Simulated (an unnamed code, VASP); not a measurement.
## Two plane-wave programs on Cr

```
Cr
1.0
    -1.39425    1.39425    1.39425
     1.39425   -1.39425    1.39425
     1.39425    1.39425   -1.39425
Cr
1
Direct
  0.00000 0.00000 0.00000
```

Alike in both runs: task single point; functional LDA; k mesh 16 × 16 × 16; occupations fermi-dirac, width 0.03 eV; no spin polarisation.

```csv
,VASP,unnamed code
version,VASP 6.6.1,unnamed code
potentials or method,"VASP PAW LDA potentials, release 64 (Cr_pv), cutoff 520 eV","plane waves (420 eV) with PAW, scalar-relativistic"
valence electrons in the cell,12,14
```

```tsv
	VASP	unnamed code	unnamed code less VASP
pressure (GPa)	0.0	0.0	-0.07
```

LDA's correlation is that of Perdew and Zunger in VASP and of Perdew and Wang (1992) in the unnamed code. VASP's potentials hold 12 valence electrons a cell and the unnamed code's 14, so a difference there can come from the potentials and not from the codes.

How long it took:

|  | VASP | unnamed code |
| --- | --- | --- |
| wall time | not given | 0.84 s |
| run on | 1 core | 2 threads |
| processor | Intel Xeon Platinum 8488C (Sapphire Rapids) | Arm Neoverse V1 |
| launch command | `mpirun -np 1 vasp_std > vasp.out` | `dft run input.yaml --threads 2 --pin off --max-ram 5120MiB --backend cpu --events-out ev --progress --plain --runs-dir out` |

Each time is that of a single run on a host shared with other jobs, which can slow it. A time includes anything else that the run computed. The unnamed code was a development build.
